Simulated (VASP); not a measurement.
Here is a VASP 6.6.1 calculation.

File INCAR:

```
SYSTEM = SiRu
  ALGO = Normal
  EDIFF = 1E-6
  ENCUT = 500
  GGA = PE
  GGA_COMPAT = .False.
  ISIF = 2
  ISMEAR = -1
  LASPH = .True.
  LCHARG = .False.
  LREAL = .False.
  LWAVE = .False.
  NBANDS = 16
  NELM = 120
  PREC = Accurate
  SIGMA = 0.05
```

File KPOINTS:

```
k-points
0
Gamma
  11 11 11
  0 0 0
```

The input POSCAR:

```
SiRu
1.0
    2.9161240700      0.0000000000      0.0000000000
    0.0000000000      2.9161240700      0.0000000000
    0.0000000000      0.0000000000      2.9161240700
Ru Si
1 1
Direct
    0.0000000000      0.0000000000      0.0000000000
    0.5000000000      0.5000000000      0.5000000000
```

Potentials or basis: VASP PAW PBE potentials, release 64 (Ru_pv, Si).

Command:

```sh
$ cat potpaw_PBE.64/Ru_pv/POTCAR potpaw_PBE.64/Si/POTCAR > POTCAR
$ mpirun -np 1 vasp_std > vasp.out
```

**Question.** Estimate the band gap on the k mesh.

**Answer.** Zero (bands 9 and 10 overlap by 0.67 eV).

**Question.** Predict the pressure.

**Answer.** 5.5 GPa.

Caveat: the cell stands under pressure.

The PBE single point behind this (2 atoms in its input) took 12 s of wall time on one MPI rank of Intel Xeon Platinum 8259CL (Skylake/Cascade Lake). The host was shared with other jobs, which can slow a run.
